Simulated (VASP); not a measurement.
# Cd16Se15O (a cell with a defect) in VASP: single point with PBE

Aim: the single point of Cd16Se15O (a cell with a defect) with PBE.

Program: VASP 6.6.1. These are calculated values, not measurements. Logs are shortened: lines on timing, memory, paths and dates and some standing lists are left out, and cuts for length are marked.

## Step 1: The cell of the first run

The cell holds a defect, 32 atoms: a = 8.600 Å, b = 8.600 Å, c = 14.040 Å, α = 90.00°, β = 90.00°, γ = 120.00°.

## Step 2: Single point, PBE

Contents of INCAR:

```
  ALGO = Normal
  EDIFF = 1E-6
  ENCUT = 520
  GGA = PE
  ISIF = 2
  ISMEAR = -1
  KPAR = 4
  LASPH = T
  LCHARG = F
  LREAL = Auto
  LWAVE = F
  NBANDS = 166
  NELM = 80
  PREC = Accurate
  SIGMA = 0.01
```

Contents of KPOINTS:

```
k-points
0
Gamma
  3 3 2
```

Contents of POSCAR:

```
Cd16Se15O
1.0
    8.6000000000      0.0000000000      0.0000000000
   -4.3000000000      7.4478184726      0.0000000000
    0.0000000000      0.0000000000     14.0400000000
Cd O Se
16 1 15
Direct
    0.1666666667      0.3333333333      0.0299945409
    0.1666666667      0.3333333333      0.5068283092
    0.1636059075      0.8318029537      0.0043166800
    0.1712789595      0.8356394797      0.4971448240
    0.6681970463      0.3363940925      0.0043166800
    0.6643605203      0.3287210405      0.4971448240
    0.6681970463      0.8318029537      0.0043166800
    0.6643605203      0.8356394797      0.4971448240
    0.3133980363      0.1866019637      0.2418008414
    0.3330992752      0.1669007248      0.7584139075
    0.3133980363      0.6267960726      0.2418008414
    0.3330992752      0.6661985504      0.7584139075
    0.8732039274      0.1866019637      0.2418008414
    0.8338014496      0.1669007248      0.7584139075
    0.8333333333      0.6666666667      0.2499768963
    0.8333333333      0.6666666667      0.7456330211
    0.1666666667      0.3333333333      0.1913324123
    0.1666666667      0.3333333333      0.6939041418
    0.1708153302      0.8354076651      0.1923835347
    0.1721016326      0.8360508163      0.6879853746
    0.6645923349      0.3291846698      0.1923835347
    0.6639491837      0.3278983674      0.6879853746
    0.6645923349      0.8354076651      0.1923835347
    0.6639491837      0.8360508163      0.6879853746
    0.3297800393      0.1702199607      0.4320557072
    0.3290638814      0.1709361186      0.9483029904
    0.3297800393      0.6595600786      0.4320557072
    0.3290638814      0.6581277628      0.9483029904
    0.8404399214      0.1702199607      0.4320557072
    0.8418722372      0.1709361186      0.9483029904
    0.8333333333      0.6666666667      0.4399483895
    0.8333333333      0.6666666667      0.9351707097
```

Potentials or basis: VASP PAW PBE potentials, release 64 (Cd, O, Se).

The run is started by

```sh
cat potpaw_PBE.64/Cd/POTCAR potpaw_PBE.64/O/POTCAR potpaw_PBE.64/Se/POTCAR > POTCAR
mpirun -np 4 vasp_std > vasp.out
```

OUTCAR:

```text
EDIFF = 1E-6
   ENCUT = 520
   GGA = PE
   ISIF = 2
   ISMEAR = -1
   LASPH = T
   LREAL = Auto
   NELM = 80
   PREC = Accurate

 ion  position               nearest neighbor table
   1  0.167  0.333  0.030-  17 2.27  26 2.68  30 2.68  28 2.68   9 3.69  13 3.69  11 3.69
   2  0.167  0.333  0.507-  18 2.63  25 2.65  29 2.65  27 2.65
   3  0.164  0.832  0.004-  19 2.64  32 2.64  28 2.65  26 2.65
   4  0.171  0.836  0.497-  31 2.64  27 2.66  25 2.66  20 2.68
   5  0.668  0.336  0.004-  21 2.64  32 2.64  30 2.65  26 2.65
   6  0.664  0.329  0.497-  31 2.64  29 2.66  25 2.66  22 2.68
   7  0.668  0.832  0.004-  23 2.64  32 2.64  28 2.65  30 2.65
   8  0.664  0.836  0.497-  31 2.64  27 2.66  29 2.66  24 2.68
   9  0.313  0.187  0.242-  17 2.30  25 2.68  21 2.72  19 2.72   1 3.69
  10  0.333  0.167  0.758-  18 2.64  22 2.66  20 2.66  26 2.67
  11  0.313  0.627  0.242-  17 2.30  27 2.68  23 2.72  19 2.72   1 3.69
  12  0.333  0.666  0.758-  18 2.64  24 2.66  20 2.66  28 2.67
  13  0.873  0.187  0.242-  17 2.30  29 2.68  21 2.72  23 2.72   1 3.69
  14  0.834  0.167  0.758-  18 2.64  22 2.66  24 2.66  30 2.67
  15  0.833  0.667  0.250-  23 2.64  19 2.64  21 2.64  31 2.67
  16  0.833  0.667  0.746-  24 2.65  20 2.65  22 2.65  32 2.66
  17  0.167  0.333  0.191-   1 2.27   9 2.30  13 2.30  11 2.30
  18  0.167  0.333  0.694-   2 2.63  10 2.64  14 2.64  12 2.64
  19  0.171  0.835  0.192-  15 2.64   3 2.64  11 2.72   9 2.72
[... 11 lines left out ...]
  31  0.833  0.667  0.440-   8 2.64   4 2.64   6 2.64  15 2.67
  32  0.833  0.667  0.935-   7 2.64   3 2.64   5 2.64  16 2.66

  LATTYP: Found a hexagonal cell.
 ALAT       =     8.6000000000
 C/A-ratio  =     1.6325581395

  Lattice vectors:

 A1 = (   8.6000000000,   0.0000000000,   0.0000000000)
 A2 = (  -4.3000000000,   7.4478184726,   0.0000000000)
 A3 = (   0.0000000000,   0.0000000000,  14.0400000000)

Analysis of symmetry for initial positions (statically):
=====================================================================
 Subroutine PRICEL returns:
 Original cell was already a primitive cell.

 Routine SETGRP: Setting up the symmetry group for a
 hexagonal supercell.

 Subroutine GETGRP returns: Found  6 space group operations
 (whereof  2 operations were pure point group operations)
 out of a pool of 24 trial point group operations.

The static configuration has the point symmetry C_1h.
 The point group associated with its full space group is C_3v.

Analysis of symmetry for dynamics (positions and initial velocities):
=====================================================================
 Subroutine PRICEL returns:
[... 157 lines left out ...]
   ISIF   =      2    stress and relaxation
   ISYM   =      2    0-nonsym 1-usesym 2-fastsym
   POTIM  = 0.5000    time-step for ionic-motion
   TEBEG  =    0.0;   TEEND  =   0.0 temperature during run
   PSTRESS=    0.0 pullay stress
   NELECT =     288.0000    total number of electrons
   NUPDOWN=      -1.0000    fix difference up-down
   EMIN   =  10.00;   EMAX   =-10.00  energy-range for DOS
   EFERMI =   0.00;   METHOD = LEGACY
   ISMEAR =    -1;   SIGMA  =   0.01  broadening in eV -4-tet -1-fermi 0-gaus
   EFERMI_NEDOS =   21; number of points for ismear=-14 and -15
   IALGO  =     38    algorithm
   IMIX   =      4    mixing-type and parameters
     AMIX     =   0.40;   BMIX     =  1.00
     AMIX_MAG =   1.60;   BMIX_MAG =  1.00
  volume/ion in A,a.u.               =      28.10       189.64
  Fermi-wavevector in a.u.,A,eV,Ry     =   1.120059  2.116604 17.068937  1.254531
  Thomas-Fermi vector in A             =   2.256702
   LORBIT       =      0    0 simple, 1 ext, 2 COOP (PROOUT), +10 PAW based schemes
   GGA     = PE    functional components
   LHFCALC =     F    Hartree Fock is set to
   AEXX    =    0.0000 exact exchange contribution
   IVDW    =     0    specifies the selected vdW correction
   LEPSILON=     F    determine dielectric tensor
   LRPA    =     F    only Hartree local field effects (RPA)
 non-spin polarized calculation
  energy-cutoff  :      520.00
  volume of cell :      899.28
 maximum number of plane-waves:     24264
 NGX is ok and might be reduce to    64

 number of electron     288.0000011 magnetization

 Free energy of the ion-electron system (eV)
  ---------------------------------------------------
  ext. energy  EPLUGINS =         0.00000000
  ---------------------------------------------------
  free energy    TOTEN  =       -89.41901352 eV

  energy without entropy =      -89.41901341  energy(sigma->0) =      -89.41901346

 E-fermi :   0.9066     XC(G=0):  -8.8232

 val. band max:        0.7736479675   @ k =   0.0000   0.0000   0.0000
 cond. band min:       1.0326457302   @ k =   0.0000   0.0000   0.0000
 fundamental gap:      0.2589977627
 Fermi energy:         0.9066182956

 k-point     1 :       0.0000    0.0000    0.0000
  band No.  band energies     occupation
      1     -16.3196      2.00000
      2     -11.6781      2.00000
      3     -11.5165      2.00000
      4     -11.4743      2.00000
      5     -11.3424      2.00000
      6     -11.3293      2.00000
[... 943 lines left out ...]
    155       4.8598      0.00000
    156       4.9542      0.00000
 [bands above 156 left out]

------------------------ aborting loop because EDIFF is reached ----------------------------------------

  FORCE on cell =-STRESS in cart. coord.  units (eV):
  Direction    XX          YY          ZZ          XY          YZ          ZX
  --------------------------------------------------------------------------------------
  -------------------------------------------------------------------------------------
  Total        8.0887416      8.0887416      7.4690417      0.0000000     -0.0000000      0.0000000
  in kB       14.4110925     14.4110925     13.3070205      0.0000000     -0.0000000      0.0000000
  external PRESSURE =      14.0430685 kB  Pullay stress =       0.0000000 kB

 VOLUME and BASIS-vectors are now :
 -----------------------------------------------------------------------------
  energy-cutoff  :      520.00
  volume of cell :      899.28
      direct lattice vectors                 reciprocal lattice vectors
     8.600000000  0.000000000  0.000000000     0.116279070  0.067133752  0.000000000
    -4.300000000  7.447818473  0.000000000     0.000000000  0.134267504  0.000000000
     0.000000000  0.000000000 14.040000000     0.000000000  0.000000000  0.071225071

 POSITION                                       TOTAL-FORCE (eV/Angst)
 -----------------------------------------------------------------------------------
      0.00000      2.48261      0.42112        -0.000000      0.000000     -0.039823
      0.00000      2.48261      7.11587        -0.000000      0.000000      0.012095
     -2.16974      6.19512      0.06061        -0.004765     -0.002751     -0.009322
     -2.12025      6.22369      6.97991         0.006846      0.003952      0.002422
      4.30000      2.50540      0.06061        -0.000000      0.005502     -0.009322
      4.30000      2.44825      6.97991        -0.000000     -0.007905      0.002422
[... 24 lines left out ...]
      4.30000      4.96521      6.17688        -0.000000      0.000000     -0.003468
      4.30000      4.96521     13.12980        -0.000000      0.000000      0.010101
 -----------------------------------------------------------------------------------
    total drift:                                0.000002     -0.000001     -0.029832

  FREE ENERGIE OF THE ION-ELECTRON SYSTEM (eV)
  ---------------------------------------------------
  free  energy   TOTEN  =       -89.4190135158 eV

  energy  without entropy=      -89.4190134115  energy(sigma->0) =      -89.41901346
```

stdout:

```text
POSCAR found type information on POSCAR CdO Se
 POSCAR found :  3 types and      32 ions
 scaLAPACK will be used
 LDA part: xc-table for (Slater+PW92), standard interpolation
 POSCAR, INCAR and KPOINTS ok, starting setup
 FFT: planning ... GRIDC
 FFT: planning ... GRID_SOFT
 FFT: planning ... GRID
 WAVECAR not read
 entering main loop
```

Run time: 23 min. Hardware: 4 MPI ranks of Oxide Virtual Turin-like, shared host; peak memory 1.2 GiB.

Results:

```yaml
Free_energy: -89.4190 eV
Pressure: 1.4 GPa
Largest_force: 0.040 eV/Å
Band_gap_on_the_k_mesh: 0.26 eV
```

Forces on the atoms (eV/Å):
```
Cd   0.000  0.000 -0.040
Cd   0.000  0.000  0.012
Cd  -0.005 -0.003 -0.009
Cd   0.007  0.004  0.002
Cd   0.000  0.006 -0.009
Cd   0.000 -0.008  0.002
Cd   0.005 -0.003 -0.009
Cd  -0.007  0.004  0.002
Cd   0.019 -0.011  0.006
Cd   0.000  0.000  0.005
Cd   0.000  0.022  0.006
Cd   0.000  0.000  0.005
Cd  -0.019 -0.011  0.006
Cd   0.000  0.000  0.005
Cd   0.000  0.000  0.009
Cd   0.000  0.000 -0.008
O    0.000  0.000  0.022
Se   0.000  0.000 -0.011
Se   0.012  0.007  0.015
Se  -0.005 -0.003 -0.004
Se   0.000 -0.014  0.015
Se   0.000  0.006 -0.004
Se  -0.012  0.007  0.015
Se   0.005 -0.003 -0.004
Se  -0.002  0.001 -0.012
Se  -0.006  0.004  0.000
Se   0.000 -0.002 -0.012
Se   0.000 -0.007  0.000
Se   0.002  0.001 -0.012
Se   0.006  0.004  0.000
Se   0.000  0.000 -0.003
Se   0.000  0.000  0.010
```

Levels at points of the mesh, in eV from the valence-band top:
```tsv
k point	band 142	band 143	band 144	band 145	band 146	band 147
(0.00, 0.00, 0.00)	-0.12	0.00	0.00	0.26	1.80	2.34
(0.00, 0.00, 0.50)	-0.16	-0.07	-0.07	1.05	1.60	2.14
```

Caveat: semilocal functionals underestimate gaps, and a narrow one can read as zero.
